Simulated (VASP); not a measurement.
# MoS2 (R3m) in VASP: relaxation of cell and atoms with PBEsol+D3(BJ)

Aim: the relaxation of cell and atoms of MoS2 with PBEsol+D3(BJ).

All numbers are computed with VASP 6.6.1; they aren't measurements. Logs are shortened: lines on timing, memory, paths and dates and some standing lists are left out, and cuts for length are marked.

## (1) The cell of the first run

Symmetry: R3m, No. 160, trigonal system. The conventional cell has a = 3.115 Å, b = 3.115 Å, c = 17.395 Å, α = 90.00°, β = 90.00°, γ = 120.00°. Within 3.2 Å of Mo (site symmetry 3m) lie 6 S at 2.38 Å and 6 Mo at 3.12 Å. S (site symmetry 3m) has 3 Mo at 2.38 Å and 10 S at 3.12 to 3.23 Å within 3.3 Å. S (site symmetry 3m) has 3 Mo at 2.38 Å and 10 S at 3.12 to 3.23 Å within 3.3 Å.

## (2) Relaxation of cell and atoms, PBEsol+D3(BJ)

File INCAR:

```
PREC     = Accurate       # precision mode
ENCUT    = 500            # plane-wave cutoff, eV
EDIFF    = 1E-7           # SCF threshold, eV
ISMEAR   = 0              # smearing method
SIGMA    = 0.02           # smearing width, eV
LREAL    = False          # projectors in reciprocal space
LASPH    = True           # aspherical terms in the spheres
NELM     = 120            # most SCF steps
ALGO     = Normal         # electronic algorithm
ISIF     = 3              # what is computed and relaxed
LWAVE    = False          # write WAVECAR
LCHARG   = False          # write CHGCAR
GGA      = PS             # functional
IVDW     = 12             # dispersion correction
IBRION   = 2              # ionic algorithm
NSW      = 100            # ionic steps
EDIFFG   = -0.005         # ionic threshold
GGA_COMPAT= False        
NELMIN   = 4
```

File KPOINTS:

```
Automatic mesh
0
Gamma
  12 12 12
```

File POSCAR:

```
MoS2
1.0
    1.5577429119      0.8993632895      5.7981903991
   -1.5577429119      0.8993632895      5.7981903991
    0.0000000000     -1.7987265790      5.7981903991
Mo S
1 2
Direct
    0.0000283410      0.0000283410      0.0000283410
    0.7563076284      0.7563076284      0.7563076284
    0.5769640307      0.5769640307      0.5769640307
```

Potentials or basis: VASP PAW PBE potentials, release 64 (Mo_sv, S).

The run is started by

```console
$ cat potpaw_PBE.64/Mo_sv/POTCAR potpaw_PBE.64/S/POTCAR > POTCAR
$ mpirun -np 1 vasp_std > vasp.out
```

OUTCAR:

```text
PREC = Accurate
   ENCUT = 500
   EDIFF = 1E-7
   ISMEAR = 0
   LREAL = False
   LASPH = True
   NELM = 120
   ISIF = 3
   GGA = PS
   IVDW = 12
   IBRION = 2
   NSW = 100
   EDIFFG = -0.005
   NELMIN = 4
 IVDW          = 12

 ion  position               nearest neighbor table
   1  0.000  0.000  0.000-   2 2.38   2 2.38   2 2.38   3 2.38   3 2.38   3 2.38
   2  0.756  0.756  0.756-   1 2.38   1 2.38   1 2.38
   3  0.577  0.577  0.577-   1 2.38   1 2.38   1 2.38

  LATTYP: Found a trigonal (rhomboedric) cell.
 ALAT       =     6.0707848924
 COS(alpha) =     0.8683163445

  Lattice vectors:

 A1 = (   1.5577429119,   0.8993632895,   5.7981903991)
 A2 = (  -1.5577429119,   0.8993632895,   5.7981903991)
 A3 = (   0.0000000000,  -1.7987265790,   5.7981903991)

Analysis of symmetry for initial positions (statically):
=====================================================================
 Subroutine PRICEL returns:
 Original cell was already a primitive cell.

 Routine SETGRP: Setting up the symmetry group for a
 trigonal (rhombohedral) supercell.

 Subroutine GETGRP returns: Found  6 space group operations
 (whereof  6 operations were pure point group operations)
 out of a pool of 12 trial point group operations.

The static configuration has the point symmetry C_3v.

Analysis of symmetry for dynamics (positions and initial velocities):
=====================================================================
 Subroutine PRICEL returns:
 Original cell was already a primitive cell.

 Routine SETGRP: Setting up the symmetry group for a
 trigonal (rhombohedral) supercell.

 Subroutine GETGRP returns: Found  6 space group operations
 (whereof  6 operations were pure point group operations)
 out of a pool of 12 trial point group operations.

The dynamic configuration has the point symmetry C_3v.

 Subroutine INISYM returns: Found  6 space group operations
 (whereof  6 operations are pure point group operations),
 and found     1 'primitive' translations

----------------------------------------------------------------------------------------

                                     Primitive cell

  volume of cell :      48.7388

  direct lattice vectors                    reciprocal lattice vectors
     1.557742912  0.899363289  5.798190399     0.320977227  0.185316288  0.057489201
    -1.557742912  0.899363289  5.798190399    -0.320977227  0.185316288  0.057489201
     0.000000000 -1.798726579  5.798190399     0.000000000 -0.370632577  0.057489201

  length of vectors
     6.070784892  6.070784892  6.070784892     0.375064681  0.375064681  0.375064681

  position of ions in fractional coordinates (direct lattice)
     0.000028341  0.000028341  0.000028341
     0.756307628  0.756307628  0.756307628
     0.576964031  0.576964031  0.576964031

  ion indices of the primitive-cell ions
   primitive index   ion index
                 1           1
                 2           2
                 3           3

----------------------------------------------------------------------------------------

 KPOINTS: Automatic mesh

Automatic generation of k-mesh.
 Grid dimensions read from file:
 generate k-points for:   12   12   12

 Generating k-lattice:

  Cartesian coordinates                     Fractional coordinates (reciprocal lattice)
     0.026748102  0.015443024  0.004790767     0.083333333  0.000000000  0.000000000
    -0.026748102  0.015443024  0.004790767     0.000000000  0.083333333  0.000000000
     0.000000000 -0.030886048  0.004790767     0.000000000  0.000000000  0.083333333

  Length of vectors
     0.031255390  0.031255390  0.031255390

  Shift w.r.t. Gamma in fractional coordinates (k-lattice)
     0.000000000  0.000000000  0.000000000

 Subroutine IBZKPT returns following result:
 ===========================================

 Found    189 irreducible k-points:

 Following reciprocal coordinates:
            Coordinates               Weight
  0.000000  0.000000  0.000000      1.000000
  0.083333  0.000000 -0.000000      6.000000
  0.166667  0.000000  0.000000      6.000000
  0.250000  0.000000  0.000000      6.000000
  0.333333  0.000000  0.000000      6.000000
  0.416667  0.000000 -0.000000      6.000000
[... 16 lines left out ...]
  0.500000  0.166667  0.000000     12.000000
 -0.416667  0.166667  0.000000     12.000000
 [... further k-points ...]
   k-points           NKPTS =    189   k-points in BZ     NKDIM =    189   number of bands    NBANDS=     17
   number of dos      NEDOS =    301   number of ions     NIONS =      3
   total plane-waves  NPLWV = 110592
   dimension x,y,z NGX =    48 NGY =   48 NGZ =   48
   dimension x,y,z NGXF=    96 NGYF=   96 NGZF=   96
   ions per type =               1   2
   NGX,Y,Z   is equivalent  to a cutoff of  13.14, 13.14, 13.14 a.u.
   NGXF,Y,Z  is equivalent  to a cutoff of  26.29, 26.29, 26.29 a.u.
 SYSTEM =  unknown system
   PREC   = accura    normal or accurate (medium, high low for compatibility)
   ISTART =      0    job   : 0-new  1-cont  2-samecut
   ICHARG =      2    charge: 1-file 2-atom 10-const
   ISPIN  =      1    spin polarized calculation?
   LNONCOLLINEAR =      F non collinear calculations
   LSORBIT =      F    spin-orbit coupling
   LASPH  =      T    aspherical Exc in radial PAW
   ENCUT  =  500.0 eV  36.75 Ry    6.06 a.u.  11.07 11.07 11.07*2*pi/ulx,y,z
   NELM   =    120;   NELMIN=  4; NELMDL= -5     # of ELM steps
   EDIFF  = 0.1E-06   stopping-criterion for ELM
   LREAL  =      F    real-space projection
   EDIFFG = -.5E-02   stopping-criterion for IOM
   NSW    =    100    number of steps for IOM
   IBRION =      2    ionic relax: 0-MD 1-quasi-New 2-CG
   NFREE  =      1    steps in history (QN), initial steepest desc. (CG)
   ISIF   =      3    stress and relaxation
   ISYM   =      2    0-nonsym 1-usesym 2-fastsym
   POTIM  = 0.5000    time-step for ionic-motion
   TEBEG  =    0.0;   TEEND  =   0.0 temperature during run
   PSTRESS=    0.0 pullay stress
   NELECT =      26.0000    total number of electrons
   NUPDOWN=      -1.0000    fix difference up-down
   EMIN   =  10.00;   EMAX   =-10.00  energy-range for DOS
   EFERMI =   0.00;   METHOD = LEGACY
   ISMEAR =     0;   SIGMA  =   0.02  broadening in eV -4-tet -1-fermi 0-gaus
   EFERMI_NEDOS =   21; number of points for ismear=-14 and -15
   IALGO  =     38    algorithm
   IMIX   =      4    mixing-type and parameters
     AMIX     =   0.40;   BMIX     =  1.00
     AMIX_MAG =   1.60;   BMIX_MAG =  1.00
  volume/ion in A,a.u.               =      16.25       109.64
  Fermi-wavevector in a.u.,A,eV,Ry     =   1.327724  2.509034 23.985035  1.762850
  Thomas-Fermi vector in A             =   2.457015
   LORBIT       =      0    0 simple, 1 ext, 2 COOP (PROOUT), +10 PAW based schemes
   GGA     = PS    functional components
   LHFCALC =     F    Hartree Fock is set to
   AEXX    =    0.0000 exact exchange contribution
   IVDW    =    12    specifies the selected vdW correction
   LEPSILON=     F    determine dielectric tensor
   LRPA    =     F    only Hartree local field effects (RPA)
 conjugate gradient relaxation of ions
 non-spin polarized calculation
 Gauss-broadening in eV      SIGMA  =   0.02
  energy-cutoff  :      500.00
  volume of cell :       48.74
 maximum number of plane-waves:      1258
 NGX is ok and might be reduce to    48

--------------------------------------- Ionic step        1  -------------------------------------------

 number of electron      25.9999999 magnetization

 Free energy of the ion-electron system (eV)
  ---------------------------------------------------
  ext. energy  EPLUGINS =         0.00000000
  ---------------------------------------------------
  free energy    TOTEN  =       -23.39853956 eV

  energy without entropy =      -23.39853956  energy(sigma->0) =      -23.39853956

------------------------ aborting loop because EDIFF is reached ----------------------------------------

 Edisp (eV)   -1.21455

 E8    (eV) :    -0.7632

  FORCE on cell =-STRESS in cart. coord.  units (eV):
  Direction    XX          YY          ZZ          XY          YZ          ZX
  --------------------------------------------------------------------------------------
  -------------------------------------------------------------------------------------
  Total      -0.01031    -0.01031    -0.05397     0.00000     0.00000     0.00000
  in kB      -0.33884    -0.33884    -1.77398     0.00000     0.00000     0.00000
  external pressure =       -0.82 kB  Pullay stress =        0.00 kB
[... 309 lines left out ...]
  energy  without entropy=      -24.6131608034  energy(sigma->0) =      -24.61316080

--------------------------------------- Ionic step        9  -------------------------------------------

 number of electron      25.9999999 magnetization

 Free energy of the ion-electron system (eV)
  ---------------------------------------------------
  ext. energy  EPLUGINS =         0.00000000
  ---------------------------------------------------
  free energy    TOTEN  =       -23.39685971 eV

  energy without entropy =      -23.39685971  energy(sigma->0) =      -23.39685971

 E-fermi :   9.0767     XC(G=0): -11.5835

 val. band max:        8.9836229064   @ k =   0.5000   0.5000   0.5000
 cond. band min:       9.5565725494   @ k =  -0.1667   0.1667   0.0000
 fundamental gap:      0.5729496429
 Fermi energy:         9.0767361612

 k-point     1 :       0.0000    0.0000    0.0000
  band No.  band energies     occupation
      1     -52.6546      2.00000
      2     -26.8911      2.00000
      3     -26.5928      2.00000
      4     -26.5928      2.00000
      5      -6.6806      2.00000
      6      -4.5781      2.00000
[... 9 lines left out ...]
     16      11.3440      0.00000
     17      11.3440      0.00000
[... 443 lines left out ...]
      1     -52.6009      2.00000
      2     -27.0248      2.00000
      3     -26.7883      2.00000
      4     -26.7752      2.00000
      5      -4.2137      2.00000
      6      -3.9987      2.00000
[... 9 lines left out ...]
     16      11.3496      0.00000
     17      12.8912      0.00000

 [... further k-points ...]

------------------------ aborting loop because EDIFF is reached ----------------------------------------

 Edisp (eV)   -1.21630

 E8    (eV) :    -0.7643

  FORCE on cell =-STRESS in cart. coord.  units (eV):
  Direction    XX          YY          ZZ          XY          YZ          ZX
  --------------------------------------------------------------------------------------
  -------------------------------------------------------------------------------------
  Total      -0.00466    -0.00466     0.00438     0.00000     0.00000     0.00000
  in kB      -0.15327    -0.15327     0.14409     0.00000     0.00000     0.00000
  external pressure =       -0.05 kB  Pullay stress =        0.00 kB
[... 18 lines left out ...]
  FREE ENERGIE OF THE ION-ELECTRON SYSTEM (eV)
  ---------------------------------------------------
  free  energy   TOTEN  =       -24.6131644598 eV

  energy  without entropy=      -24.6131644598  energy(sigma->0) =      -24.61316446

 reached required accuracy - stopping structural energy minimisation
```

It took 50 min on 1 thread of Oxide Virtual Turin-like, shared host; peak memory 0.4 GiB.

Results:

```yaml
Free_energy: -24.6132 eV
Relaxed_volume: 16.22 Å³/atom
Relaxed_cell: a = 6.062 Å, b = 6.062 Å, c = 6.062 Å, α = 29.78°, β = 29.78°, γ = 29.78°
Space_group_after_relaxing_to_0.1_Å: R3m (No. 160)
Energy_gained_by_relaxing: 0.0 meV/atom
Ionic_steps: 9
Pressure_after_relaxing: 0.0 GPa
Largest_force_after_relaxing: 0.003 eV/Å
Band_gap_on_the_k_mesh: 0.57 eV (least direct gap 1.88 eV)
Dispersion_energy_per_atom: -0.405 eV
```

Forces on the atoms (eV/Å):
```
Mo   0.000  0.000  0.002
S    0.000  0.000  0.001
S    0.000  0.000 -0.003
```

Final structure:
```
Mo S
1.0
     1.55794    0.89948    5.78909
    -1.55794    0.89948    5.78909
     0.00000   -1.79895    5.78909
Mo S
1 2
Direct
  0.00003 0.00003 0.00003
  0.75640 0.75640 0.75640
  0.57686 0.57686 0.57686
```

Caveat: the PAW data sets were made with another functional, which shifts forces and pressure a little. A hybrid or GW would open this gap; PBEsol tends to underestimate it.
